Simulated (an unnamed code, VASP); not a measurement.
# Two plane-wave programs on AlGa3N4

File POSCAR:

```
AlGa3N4
1.0
    0.0000000000     -4.4653444451      0.0000000000
    0.0000000000      0.0000000000     -4.4653444451
    9.1806888901      0.0000000000      0.0000000000
Al Ga N
2 6 8
Direct
    0.0000000000      0.0000000000      0.7916879921
    0.0000000000      0.0000000000      0.3053035281
    0.5000000000      0.0000000000      0.0621112961
    0.5000000000      0.0000000000      0.5484957601
    0.0000000000      0.5000000000      0.0621112961
    0.0000000000      0.5000000000      0.5484957601
    0.5000000000      0.5000000000      0.7916879921
    0.5000000000      0.5000000000      0.3053035281
    0.2446489449      0.7553510551      0.1863100821
    0.2446489449      0.7553510551      0.6726945461
    0.7553510551      0.2446489449      0.1863100821
    0.7553510551      0.2446489449      0.6726945461
    0.2446489449      0.2446489449      0.9106814381
    0.2446489449      0.2446489449      0.4242969740
    0.7553510551      0.7553510551      0.9106814381
    0.7553510551      0.7553510551      0.4242969740
```

INCAR.step1

```
SYSTEM = AlGa3N4
PREC = Accurate
ENCUT = 520
ISMEAR = 0
SIGMA = 0.05
LREAL = Auto
LASPH = .TRUE.
NELM = 60
NBANDS = 76
GGA = PE
ALGO = Normal
EDIFF = 1E-4
LWAVE = .TRUE.
LCHARG = .FALSE.
```

File INCAR.step2:

```
SYSTEM = AlGa3N4
PREC = Accurate
ENCUT = 520
EDIFF = 1E-6
ISMEAR = 0
SIGMA = 0.05
LREAL = Auto
LASPH = .TRUE.
NELM = 60
ALGO = Normal
ISIF = 2
LWAVE = .FALSE.
LCHARG = .FALSE.
METAGGA = R2SCAN
LMIXTAU = .TRUE.
NBANDS = 76
ISTART = 1
```

The input KPOINTS:

```
Automatic mesh
0
G
  5 5 3
  0 0 0
```

Input for the unnamed code:

```yaml
crystal:
  lattice:
    - [0.0, -4.4653444451, 0.0]
    - [0.0, 0.0, -4.4653444451]
    - [9.1806888901, 0.0, 0.0]
  atoms:
    - { symbol: Al, position: [0.0, 0.0, 0.7916879921] }
    - { symbol: Al, position: [0.0, 0.0, 0.3053035281] }
    - { symbol: Ga, position: [0.5, 0.0, 0.0621112961] }
    - { symbol: Ga, position: [0.5, 0.0, 0.5484957601] }
    - { symbol: Ga, position: [0.0, 0.5, 0.0621112961] }
    - { symbol: Ga, position: [0.0, 0.5, 0.5484957601] }
    - { symbol: Ga, position: [0.5, 0.5, 0.7916879921] }
    - { symbol: Ga, position: [0.5, 0.5, 0.3053035281] }
    - { symbol: "N", position: [0.2446489449, 0.7553510551, 0.1863100821] }
    - { symbol: "N", position: [0.2446489449, 0.7553510551, 0.6726945461] }
    - { symbol: "N", position: [0.7553510551, 0.2446489449, 0.1863100821] }
    - { symbol: "N", position: [0.7553510551, 0.2446489449, 0.6726945461] }
    - { symbol: "N", position: [0.2446489449, 0.2446489449, 0.9106814381] }
    - { symbol: "N", position: [0.2446489449, 0.2446489449, 0.424296974] }
    - { symbol: "N", position: [0.7553510551, 0.7553510551, 0.9106814381] }
    - { symbol: "N", position: [0.7553510551, 0.7553510551, 0.424296974] }
basis:
  ecutwfc: 500
kpoints:
  mp_grid: { grid: [5, 5, 3] }
hamiltonian:
  xc: r2scan
scf:
  occupations: { method: gaussian, width: 0.05 }
output:
  forces: true
  stress: true
  eigenvalues: true
```

Alike in both runs: task single point; functional r2SCAN; k mesh 5 × 5 × 3; occupations gaussian, width 0.05 eV; no spin polarisation.

```csv
,VASP,unnamed code
version,VASP 6.6.1,unnamed code
potentials or method,"VASP PAW PBE potentials, release 64 (Al, Ga_d, N)","scalar-relativistic, plane waves, PAW"
plane-wave cutoff (eV),520,500
valence electrons in the cell,124,124
```

```csv
,VASP,unnamed code,unnamed code less VASP
gap on the k mesh at the Fermi level (eV),2.16,2.16,+0.003
least direct gap on the mesh (eV),2.16,2.17,+0.002
pressure (GPa),-3.7,-4.3,-0.59
"traceless stress, the component that is largest in VASP (GPa)",-3.69,-3.76,-0.071
rms of the force components (eV/Å),0.730,0.726,-0.0035
```

VASP's potentials were made for PBE, not for r2SCAN. Atom by atom the forces differ by 0.034 eV/Å (rms over components).

Run times:

- unnamed code: 25 s of wall time on 2 threads of an Intel Xeon Platinum 8259CL (Skylake/Cascade Lake), started by `dft run input.yaml --threads 2 --pin off --max-ram 5120MiB --backend cpu --events-out ev --progress --plain --runs-dir out`.

Each run was timed once on a host shared with other jobs, which can slow it. A run may also have computed things that aren't shown. The unnamed code was a development build.
